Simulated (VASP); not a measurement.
Input of a VASP 6.6.1 run:

Contents of INCAR:

```
ALGO     = Normal         # electronic algorithm
EDIFF    = 1E-6           # SCF threshold, eV
ENCUT    = 500            # plane-wave cutoff, eV
GGA      = PE             # functional
GGA_COMPAT= False        
ISIF     = 2              # what is computed and relaxed
ISMEAR   = -1             # smearing method
ISPIN    = 2              # spin polarisation
LASPH    = True           # aspherical terms in the spheres
LCHARG   = False          # write CHGCAR
LDAU     = True           # DFT+U
LDAUJ    = 0            
LDAUL    = 2              # shell
LDAUPRINT= 1            
LDAUTYPE = 2            
LDAUU    = 4.3            # U, eV
LMAXMIX  = 4              # l up to which the mixer works
LORBIT   = 11             # projections on sites
LREAL    = False          # projectors in reciprocal space
LWAVE    = False          # write WAVECAR
MAGMOM   = 0.06 0.06      # initial moments
NBANDS   = 24             # bands
NELM     = 200            # most SCF steps
PREC     = Accurate       # precision mode
SIGMA    = 0.1            # smearing width, eV
```

KPOINTS

```
k-points
0
Gamma
  10 10 10
```

POSCAR

```
V
1.0
    3.0240000000      0.0000000000      0.0000000000
    0.0000000000      3.0240000000      0.0000000000
    0.0000000000      0.0000000000      3.0240000000
V
2
Direct
    0.0000000000      0.0000000000      0.0000000000
    0.5000000000      0.5000000000      0.5000000000
```

Potentials or basis: VASP PAW PBE potentials, release 64 (V_sv).

The run is started by

```sh
$ cat potpaw_PBE.64/V_sv/POTCAR > POTCAR
$ mpirun -np 1 vasp_std > vasp.out
```

Task: Predict the band gap on the k mesh.

Result: Zero (filled and empty bands overlap).

Task: What does it give for the net moment?

Result: 0.00 μB per cell.

Task: What does it give for the pressure?

Result: 7.4 GPa.

Eigenvalues of the final occupation matrices:
```tsv
site	spin	trace	eigenvalues
site 1 d	1	1.48	0.22 0.22 0.35 0.35 0.35
site 1 d	2	1.49	0.22 0.22 0.35 0.35 0.35
site 2 d	1	1.48	0.22 0.22 0.35 0.35 0.35
site 2 d	2	1.49	0.22 0.22 0.35 0.35 0.35
```

Caveat: the cell stands under pressure; the U is typed as a test and isn't derived for this compound.

The PBE+U single point behind this (2 atoms in its input) needed 1.8 min of wall time on one MPI rank of Intel Xeon 8259CL. The host was shared with other jobs.
